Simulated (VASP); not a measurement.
Here is a VASP 6.6.1 calculation.

Contents of INCAR:

```
ALGO     = Normal         # electronic algorithm
EDIFF    = 1E-6           # SCF threshold, eV
ENCUT    = 500            # plane-wave cutoff, eV
GGA      = PE             # functional
GGA_COMPAT= F            
ISIF     = 2              # what is computed and relaxed
ISMEAR   = 0              # smearing method
LASPH    = T              # aspherical terms in the spheres
LCHARG   = T              # write CHGCAR
LELF     = T              # ELF
LREAL    = F              # projectors in reciprocal space
LVHAR    = T            
LWAVE    = F              # write WAVECAR
NBANDS   = 16             # bands
NELM     = 120            # most SCF steps
PREC     = Accurate       # precision mode
SIGMA    = 0.02           # smearing width, eV
```

The input KPOINTS:

```
k-points
0
Gamma
  8 8 8
```

Contents of POSCAR:

```
ZnS
1.0
    0.0000000000      2.7217879900      2.7217879900
    2.7217879900      0.0000000000      2.7217879900
    2.7217879900      2.7217879900      0.0000000000
Zn S
1 1
Direct
    0.0000000000      0.0000000000      0.0000000000
    0.2500000000      0.2500000000      0.2500000000
```

Potentials or basis: VASP PAW PBE potentials, release 64 (Zn, S).

Launch:

```console
$ cat potpaw_PBE.64/Zn/POTCAR potpaw_PBE.64/S/POTCAR > POTCAR
$ mpirun -np 1 vasp_std > vasp.out
```

(1) What does it give for the band gap on the k mesh?

(2) Estimate the pressure.

Answers

(1) 2.02 eV.

(2) 0.1 GPa.

The PBE single point behind this (2 atoms in its input) took 9.2 s of wall time on one MPI rank of Intel Xeon 8481C. The host was shared with other jobs, which can slow a run.
